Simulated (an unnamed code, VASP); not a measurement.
Two plane-wave programs on ZrC

```
Zr C
1.0
     0.00000    2.54463    2.54463
     2.54463    0.00000    2.54463
     2.54463    2.54463    0.00000
Zr C
1 1
Direct
  0.50000 0.50000 0.50000
  0.25000 0.25000 0.25000
```

Alike in both runs: task relaxation of cell and atoms; functional PBE; k mesh 12 × 12 × 12; occupations gaussian, width 0.02 eV; no spin polarisation.

|  | VASP | unnamed code |
| --- | --- | --- |
| version | VASP 6.6.1 | unnamed code |
| potentials or method | VASP PAW PBE potentials, release 64 (Zr_sv, C) | scalar-relativistic, plane waves, PAW |
| plane-wave cutoff (eV) | 600 | 420 |
| valence electrons in the cell | 16 | 16 |

|  | VASP | unnamed code | unnamed code less VASP |
| --- | --- | --- | --- |
| gap on the k mesh at the Fermi level, each at its own relaxed structure (eV) | 0.49 | 0.49 | -0.002 |
| relaxed volume (Å³/atom) | 16.50 | 16.49 | -0.003 |
| relaxed length of the cell vector where the two differ most in proportion (Å) | 3.600 | 3.600 | -0.0002 |

Time and hardware:

- unnamed code: 12 s of wall time on 1 thread of an AMD EPYC 7R43 (Zen 3), started by `dft run input.yaml --threads 1 --pin off --max-ram 2048MiB --backend cpu --events-out ev --progress --plain --runs-dir out`.

Each time is that of a single run on a shared host, so it is rough. The unnamed code's time covers its whole relaxation, of 3 steps. The unnamed code was a development build. These times show the scale of the cost.
